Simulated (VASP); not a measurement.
# MnS: single point with PBE

Crystal: MnS.

```
Mn S
1.0
     0.00000    2.36153    2.36153
     2.36153    0.00000    2.36153
     2.36153    2.36153    0.00000
Mn S
1 1
Direct
  0.00000 0.00000 0.00000
  0.50000 0.50000 0.50000
```

This cell differs from its parent crystal: volume scaled by 1.020.

```json
{
  "Program": "VASP 6.6.1",
  "Task": "single point",
  "Functional": "PBE",
  "Potentials or basis": "VASP PAW PBE potentials, release 64 (Mn_pv, S)",
  "Cutoff": "520 eV",
  "k mesh": "12 × 12 × 12",
  "Occupations": "gaussian, width 0.05 eV",
  "Spin": "no spin polarisation",
  "Dipole correction": "no",
  "Further INCAR settings": "ALGO = Normal; EDIFF = 1e-07; NBANDS = 16"
}
```

```
Pressure : -2.8 GPa
```

Levels at points of the mesh, in eV from the Fermi level:
| k point | band 7 | band 8 | band 9 | band 10 | band 11 | band 12 |
| --- | --- | --- | --- | --- | --- | --- |
| (0.00, 0.00, 0.00) | -1.77 | -1.61 | -1.61 | -1.61 | -1.46 | -1.46 |
| (0.50, 0.00, 0.00) | -4.90 | -0.31 | -0.31 | 0.15 | 3.25 | 3.25 |
| (0.50, 0.50, 0.00) | -3.91 | -2.98 | -0.89 | 0.00 | 0.00 | 0.65 |

It took 27 s on 1 thread of Intel(R) Xeon(R) Platinum 8488C (Sapphire Rapids), on a shared host, peak memory 0.17 GiB.

Caveat: the run has no spin polarisation; semilocal functionals often make such compounds metallic where correlation or magnetic order opens a gap, which also shifts bond lengths. Spin polarisation is off, so any magnetic state and its effect on volume and gap are missing.
